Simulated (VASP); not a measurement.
# ZnSnP2 (I-42d) in VASP: relaxation of cell and atoms with r2SCAN

Aim: the relaxation of cell and atoms of ZnSnP2 with r2SCAN.

Everything below comes from runs of VASP 6.6.1. Logs are shortened: lines on timing, memory, paths and dates and some standing lists are left out, and cuts for length are marked.

## (1) The cell of the first run

Symmetry: I-42d, No. 122, tetragonal system. The conventional cell has a = 5.702 Å, b = 5.702 Å, c = 11.434 Å, α = 90.00°, β = 90.00°, γ = 90.00°. Zn (site symmetry -4) has 4 P at 2.40 Å within 3.2 Å. Within 3.4 Å of Sn (site symmetry -4) lie 4 P at 2.55 Å. Within 3.2 Å of P (site symmetry 2) lie 2 Zn at 2.40 Å and 2 Sn at 2.55 Å.

## (2) Relaxation of cell and atoms, r2SCAN

Input file POSCAR:

```
ZnSnP2
1.0
   -2.8511251157      2.8511251157      5.7168577820
    2.8511251157     -2.8511251157      5.7168577820
    2.8511251157      2.8511251157     -5.7168577820
Zn Sn P
2 2 4
Direct
    0.7500000000      0.2500000000      0.5000000000
    0.0000000000      0.0000000000      0.0000000000
    0.2500000000      0.7500000000      0.5000000000
    0.5000000000      0.5000000000      0.0000000000
    0.3750000000      0.3527945280      0.4777945280
    0.6472054720      0.1250000000      0.0222054720
    0.1027945280      0.6250000000      0.9777945280
    0.8750000000      0.8972054720      0.5222054720
```

Input file INCAR.step1:

```
PREC = Accurate
ENCUT = 550
ISMEAR = -1
SIGMA = 0.02
LREAL = False
LASPH = True
NELM = 120
GGA = PE
ALGO = Normal
EDIFF = 1E-5
LWAVE = True
LCHARG = False
GGA_COMPAT = False
IBRION = 2
ISIF = 3
EDIFFG = -0.005
NELMIN = 4
NSW = 100
KPAR = 4
```

Input file INCAR.step2:

```
PREC = Accurate
ENCUT = 550
EDIFF = 1E-7
ISMEAR = -1
SIGMA = 0.02
LREAL = False
LASPH = True
NELM = 120
ALGO = Normal
ISIF = 3
LWAVE = False
LCHARG = False
METAGGA = R2SCAN
LMIXTAU = True
IBRION = 2
NSW = 80
EDIFFG = -0.005
ISTART = 1
GGA_COMPAT = False
NELMIN = 4
KPAR = 4
```

Input file KPOINTS:

```
Automatic mesh
0
Gamma
  6 6 6
```

Potentials or basis: VASP PAW PBE potentials, release 64 (Zn, Sn_d, P).

On the command line:

```
> cat potpaw_PBE.64/Zn/POTCAR potpaw_PBE.64/Sn_d/POTCAR potpaw_PBE.64/P/POTCAR > POTCAR
> cp INCAR.step1 INCAR
> mpirun -np 4 vasp_std > vasp.out
> cp INCAR.step2 INCAR
> mpirun -np 4 vasp_std > vasp.out
```

OUTCAR:

```text
PREC = Accurate
   ENCUT = 550
   EDIFF = 1E-7
   ISMEAR = -1
   LREAL = False
   LASPH = True
   NELM = 120
   ISIF = 3
   METAGGA = R2SCAN
   IBRION = 2
   NSW = 80
   EDIFFG = -0.005
   ISTART = 1
   NELMIN = 4

 ion  position               nearest neighbor table
   1  0.750  0.250  0.500-   6 2.40   7 2.40   8 2.40   5 2.40
   2  0.000  0.000  0.000-   5 2.40   6 2.40   8 2.40   7 2.40
   3  0.250  0.750  0.500-   5 2.55   8 2.55   7 2.55   6 2.55
   4  0.500  0.500  0.000-   6 2.55   7 2.55   5 2.55   8 2.55
   5  0.375  0.353  0.478-   2 2.40   1 2.40   4 2.55   3 2.55
   6  0.647  0.125  0.022-   1 2.40   2 2.40   4 2.55   3 2.55
   7  0.103  0.625  0.978-   1 2.40   2 2.40   3 2.55   4 2.55
   8  0.875  0.897  0.522-   1 2.40   2 2.40   3 2.55   4 2.55

  LATTYP: Found a body centered tetragonal cell.
 ALAT       =     5.7022502314
 C/A-ratio  =     2.0051234337

  Lattice vectors:

 A1 = (  -2.8511251157,   2.8511251157,   5.7168577820)
 A2 = (   2.8511251157,  -2.8511251157,   5.7168577820)
 A3 = (   2.8511251157,   2.8511251157,  -5.7168577820)

Analysis of symmetry for initial positions (statically):
=====================================================================
 Subroutine PRICEL returns:
 Original cell was already a primitive cell.

 Routine SETGRP: Setting up the symmetry group for a
 body centered tetragonal supercell.

 Subroutine GETGRP returns: Found  8 space group operations
 (whereof  4 operations were pure point group operations)
 out of a pool of 16 trial point group operations.

The static configuration has the point symmetry S_4 .
 The point group associated with its full space group is D_2d.

Analysis of symmetry for dynamics (positions and initial velocities):
=====================================================================
 Subroutine PRICEL returns:
 Original cell was already a primitive cell.

 Routine SETGRP: Setting up the symmetry group for a
 body centered tetragonal supercell.

 Subroutine GETGRP returns: Found  8 space group operations
 (whereof  4 operations were pure point group operations)
 out of a pool of 16 trial point group operations.

The dynamic configuration has the point symmetry S_4 .
 The point group associated with its full space group is D_2d.

 Subroutine INISYM returns: Found  8 space group operations
 (whereof  4 operations are pure point group operations),
 and found     1 'primitive' translations

----------------------------------------------------------------------------------------

                                     Primitive cell

  volume of cell :     185.8874

  direct lattice vectors                    reciprocal lattice vectors
    -2.851125116  2.851125116  5.716857782     0.000000000  0.175369365  0.087460633
     2.851125116 -2.851125116  5.716857782     0.175369365  0.000000000  0.087460633
     2.851125116  2.851125116 -5.716857782     0.175369365  0.175369365  0.000000000

  length of vectors
     6.995733825  6.995733825  6.995733825     0.195968815  0.195968815  0.248009734

  position of ions in fractional coordinates (direct lattice)
     0.750000000  0.250000000  0.500000000
     0.000000000  0.000000000  0.000000000
     0.250000000  0.750000000  0.500000000
     0.500000000  0.500000000  0.000000000
     0.375000000  0.352794528  0.477794528
     0.647205472  0.125000000  0.022205472
     0.102794528  0.625000000  0.977794528
     0.875000000  0.897205472  0.522205472

  ion indices of the primitive-cell ions
   primitive index   ion index
                 1           1
                 2           2
                 3           3
                 4           4
                 5           5
                 6           6
                 7           7
                 8           8

----------------------------------------------------------------------------------------

 KPOINTS: Automatic mesh

Automatic generation of k-mesh.
 Grid dimensions read from file:
 generate k-points for:    6    6    6

 Generating k-lattice:

  Cartesian coordinates                     Fractional coordinates (reciprocal lattice)
     0.000000000  0.029228227  0.014576772     0.166666667  0.000000000 -0.000000000
     0.029228227  0.000000000  0.014576772     0.000000000  0.166666667 -0.000000000
     0.029228227  0.029228227  0.000000000     0.000000000  0.000000000  0.166666667

  Length of vectors
     0.032661469  0.032661469  0.041334956

  Shift w.r.t. Gamma in fractional coordinates (k-lattice)
     0.000000000  0.000000000  0.000000000

 Subroutine IBZKPT returns following result:
 ===========================================

 Found     30 irreducible k-points:

 Following reciprocal coordinates:
            Coordinates               Weight
  0.000000  0.000000  0.000000      1.000000
  0.166667  0.000000  0.000000      8.000000
  0.333333 -0.000000  0.000000      8.000000
  0.500000  0.000000  0.000000      4.000000
  0.166667  0.166667  0.000000      8.000000
  0.333333  0.166667  0.000000     16.000000
[... 16 lines left out ...]
 -0.333333 -0.333333  0.166667      8.000000
 -0.166667 -0.333333  0.166667      8.000000
 [... further k-points ...]
   k-points           NKPTS =     30   k-points in BZ     NKDIM =     30   number of bands    NBANDS=     43
   number of dos      NEDOS =    301   number of ions     NIONS =      8
   total plane-waves  NPLWV = 157464
   dimension x,y,z NGX =    54 NGY =   54 NGZ =   54
   dimension x,y,z NGXF=   108 NGYF=  108 NGZF=  108
   ions per type =               2   2   4
   NGX,Y,Z   is equivalent  to a cutoff of  12.83, 12.83, 12.83 a.u.
   NGXF,Y,Z  is equivalent  to a cutoff of  25.67, 25.67, 25.67 a.u.
 SYSTEM =  unknown system
   PREC   = accura    normal or accurate (medium, high low for compatibility)
   ISTART =      1    job   : 0-new  1-cont  2-samecut
   ICHARG =      0    charge: 1-file 2-atom 10-const
   ISPIN  =      1    spin polarized calculation?
   LNONCOLLINEAR =      F non collinear calculations
   LSORBIT =      F    spin-orbit coupling
   LASPH  =      T    aspherical Exc in radial PAW
   ENCUT  =  550.0 eV  40.42 Ry    6.36 a.u.  13.38 13.38 13.38*2*pi/ulx,y,z
   NELM   =    120;   NELMIN=  4; NELMDL=  0     # of ELM steps
   EDIFF  = 0.1E-06   stopping-criterion for ELM
   LREAL  =      F    real-space projection
   EDIFFG = -.5E-02   stopping-criterion for IOM
   NSW    =     80    number of steps for IOM
   IBRION =      2    ionic relax: 0-MD 1-quasi-New 2-CG
   NFREE  =      1    steps in history (QN), initial steepest desc. (CG)
   ISIF   =      3    stress and relaxation
   ISYM   =      2    0-nonsym 1-usesym 2-fastsym
   POTIM  = 0.5000    time-step for ionic-motion
   TEBEG  =    0.0;   TEEND  =   0.0 temperature during run
   PSTRESS=    0.0 pullay stress
   NELECT =      72.0000    total number of electrons
   NUPDOWN=      -1.0000    fix difference up-down
   EMIN   =  10.00;   EMAX   =-10.00  energy-range for DOS
   EFERMI =   0.00;   METHOD = LEGACY
   ISMEAR =    -1;   SIGMA  =   0.02  broadening in eV -4-tet -1-fermi 0-gaus
   EFERMI_NEDOS =   21; number of points for ismear=-14 and -15
   IALGO  =     38    algorithm
   IMIX   =      4    mixing-type and parameters
     AMIX     =   0.40;   BMIX     =  1.00
     AMIX_MAG =   1.60;   BMIX_MAG =  1.00
  volume/ion in A,a.u.               =      23.24       156.80
  Fermi-wavevector in a.u.,A,eV,Ry     =   1.193353  2.255111 19.375948  1.424092
  Thomas-Fermi vector in A             =   2.329370
   LORBIT       =      0    0 simple, 1 ext, 2 COOP (PROOUT), +10 PAW based schemes
   METAGGA = R2SCAN    functional components
   LHFCALC =     F    Hartree Fock is set to
   AEXX    =    0.0000 exact exchange contribution
   IVDW    =     0    specifies the selected vdW correction
   LEPSILON=     F    determine dielectric tensor
   LRPA    =     F    only Hartree local field effects (RPA)
 conjugate gradient relaxation of ions
 non-spin polarized calculation
  energy-cutoff  :      550.00
  volume of cell :      185.89
 maximum number of plane-waves:      5480
 NGX is ok and might be reduce to    54
   NGX = 27   NGY = 27   NGZ = 27

--------------------------------------- Ionic step        1  -------------------------------------------

 number of electron      72.0000019 magnetization

 Free energy of the ion-electron system (eV)
  ---------------------------------------------------
  ext. energy  EPLUGINS =         0.00000000
  ---------------------------------------------------
  free energy    TOTEN  =      -105.34710007 eV

  energy without entropy =     -105.34710007  energy(sigma->0) =     -105.34710007

 E-fermi :   4.6683     XC(G=0): -10.0483

 val. band max:        4.2236608951   @ k =   0.0000   0.0000   0.0000
 cond. band min:       5.3127506840   @ k =   0.0000   0.0000   0.0000
 fundamental gap:      1.0890897889
 Fermi energy:         4.6682950465

 k-point     1 :       0.0000    0.0000    0.0000
  band No.  band energies     occupation
      1     -17.9670      2.00000
      2     -17.9670      2.00000
      3     -17.9667      2.00000
      4     -17.9474      2.00000
      5     -17.9362      2.00000
      6     -17.9362      2.00000
[... 1243 lines left out ...]
 POSITION                                       TOTAL-FORCE (eV/Angst)
 -----------------------------------------------------------------------------------
     -0.00000      2.82365      2.83117         0.000000     -0.000000     -0.000000
      0.00000      0.00000     -0.00000        -0.000000     -0.000000      0.000000
      2.82365     -0.00000      2.83117         0.000000     -0.000000      0.000000
      0.00000      0.00000      5.66233        -0.000000     -0.000000      0.000000
      1.28970      1.41183      1.41558         0.007673     -0.000000      0.000000
     -1.41183      1.53395      4.24675        -0.000000     -0.007673     -0.000000
      4.23548      1.28970     -1.41558         0.000000      0.007673      0.000000
      1.53395      1.41183      7.07791        -0.007673     -0.000000     -0.000000
 -----------------------------------------------------------------------------------
    total drift:                                0.000003      0.000003      0.000004

  FREE ENERGIE OF THE ION-ELECTRON SYSTEM (eV)
  ---------------------------------------------------
  free  energy   TOTEN  =      -105.3846268011 eV

  energy  without entropy=     -105.3846268010  energy(sigma->0) =     -105.38462680

--------------------------------------- Ionic step        5  -------------------------------------------

 number of electron      72.0000017 magnetization

 Free energy of the ion-electron system (eV)
  ---------------------------------------------------
  ext. energy  EPLUGINS =         0.00000000
  ---------------------------------------------------
  free energy    TOTEN  =      -105.38462831 eV

  energy without entropy =     -105.38462831  energy(sigma->0) =     -105.38462831

 E-fermi :   4.9135     XC(G=0): -10.1857

 val. band max:        4.5204010979   @ k =   0.0000   0.0000   0.0000
 cond. band min:       5.7845024762   @ k =   0.0000   0.0000   0.0000
 fundamental gap:      1.2641013783
 Fermi energy:         4.9134786851

 k-point     1 :       0.0000    0.0000    0.0000
  band No.  band energies     occupation
      1     -17.7159      2.00000
      2     -17.7159      2.00000
      3     -17.7157      2.00000
      4     -17.6939      2.00000
      5     -17.6811      2.00000
      6     -17.6811      2.00000
[... 1108 lines left out ...]
 VOLUME and BASIS-vectors are now :
 -----------------------------------------------------------------------------
  energy-cutoff  :      550.00
  volume of cell :      180.59
      direct lattice vectors                 reciprocal lattice vectors
    -2.823817429  2.823817429  5.661941641     0.000000000  0.177065272  0.088308929
     2.823817429 -2.823817429  5.661941641     0.177065272  0.000000000  0.088308929
     2.823817429  2.823817429 -5.661941641     0.177065272  0.177065272  0.000000000

 POSITION                                       TOTAL-FORCE (eV/Angst)
 -----------------------------------------------------------------------------------
     -0.00000      2.82382      2.83097         0.000000      0.000000      0.000000
      0.00000      5.64763      0.00000        -0.000000      0.000000     -0.000000
      2.82382     -0.00000      2.83097        -0.000000      0.000000      0.000000
      2.82382      2.82382      0.00000         0.000000      0.000000      0.000000
      1.29009      1.41191      1.41549         0.004612      0.000000      0.000000
     -1.41191      1.53373      4.24646         0.000000     -0.004612      0.000000
      4.23573      1.29009     -1.41549         0.000000      0.004612      0.000000
      1.53373      1.41191      7.07743        -0.004612      0.000000      0.000000
 -----------------------------------------------------------------------------------
    total drift:                                0.000003      0.000003      0.000004

  FREE ENERGIE OF THE ION-ELECTRON SYSTEM (eV)
  ---------------------------------------------------
  free  energy   TOTEN  =      -105.3846283120 eV

  energy  without entropy=     -105.3846283120  energy(sigma->0) =     -105.38462831

 reached required accuracy - stopping structural energy minimisation
```

It took 19 min on 4 MPI ranks of Intel Xeon 6975P-C (Granite Rapids), shared host; peak memory 0.63 GiB.

Results:

```
Free energy                           : -105.3846 eV
Relaxed volume                        : 22.57 Å³/atom
Relaxed cell                          : a = 6.929 Å, b = 6.929 Å, c = 6.929 Å, α = 131.90°, β = 131.90°, γ = 70.39°
Space group after relaxing (to 0.1 Å) : I-42d (No. 122)
Energy gained by relaxing             : 4.7 meV/atom
Ionic steps                           : 5
Pressure after relaxing               : 0.0 GPa
Largest force after relaxing          : 0.005 eV/Å
Band gap on the k mesh                : 1.26 eV
```

Forces in eV/Å, atoms in the order of the input:
```
Zn   0.000  0.000  0.000
Zn   0.000  0.000  0.000
Sn   0.000  0.000  0.000
Sn   0.000  0.000  0.000
P    0.005  0.000  0.000
P    0.000 -0.005  0.000
P    0.000  0.005  0.000
P   -0.005  0.000  0.000
```

Step by step:
```tsv
step	energy change (eV)	largest force (eV/Å)	pressure (GPa)	volume (Å³)
1	0.0000	0.1056	-2.10	185.89
2	-0.0274	0.0503	1.23	177.81
3	-0.0375	0.0055	0.04	180.48
4	-0.0375	0.0077	-0.01	180.58
5	-0.0375	0.0046	-0.01	180.59
```

Final structure:
```
CELL_PARAMETERS angstrom
-2.82382 2.82382 5.66194
2.82382 -2.82382 5.66194
2.82382 2.82382 -5.66194
ATOMIC_POSITIONS crystal
Zn 0.75000 0.25000 0.50000
Zn 0.00000 0.00000 0.00000
Sn 0.25000 0.75000 0.50000
Sn 0.50000 0.50000 0.00000
P 0.37500 0.35343 0.47843
P 0.64657 0.12500 0.02157
P 0.10343 0.62500 0.97843
P 0.87500 0.89657 0.52157
```

Caveat: the PAW data sets were made with another functional, which shifts forces and pressure a little; spin-orbit coupling is left out, which moves the levels of the heavy elements. A k mesh can miss the band edges.
